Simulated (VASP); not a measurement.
Runs of VASP 6.6.1 on CsPbCl3. The structure is that of space group Pm-3m (No. 221), or close to it. The cells are those of the table. 

```csv
level,cell,gap on the mesh (eV),pressure (GPa)
r2SCAN,"a = 5.561 Å, 5 atoms",2.19,1.8
PBE,"a = 5.675 Å, 5 atoms",(d),(a)
PBE,"a = 5.677 Å, 5 atoms",(b),0.7
r2SCAN,"a = 5.677 Å, 5 atoms",2.48,0.0
PBE,"a = 5.790 Å, 5 atoms",2.31,(c)
PBE,"a = 5.616 Å, 5 atoms",1.96,1.6
```

Alike in all rows: task single point; potentials or basis VASP PAW PBE potentials, release 64 (Cs_sv, Pb_d, Cl); no spin polarisation; k mesh 4 × 4 × 4; cutoff (eV) 520; smearing gaussian 0.01 eV.

Estimate the missing entries.

(a) 0.8; (b) 2.10; (c) -0.6; (d) 2.09.

Caveats: spin-orbit coupling is left out, which moves the levels of the heavy elements; the PAW data sets were made with another functional, which shifts forces and pressure a little (at least some runs).

A k mesh can miss the band edges, and the runs leave out spin-orbit coupling on Cs, Pb.

Wall times with 5 atoms in the input: PBE single point (4 runs), 31 to 72 s each; r2SCAN single point (2 runs), 1.9 to 3.3 min each. They ran on one MPI rank of various Intel Xeon processors. Each time covers all that its run computed. The hosts were shared with other jobs, which can slow a run.
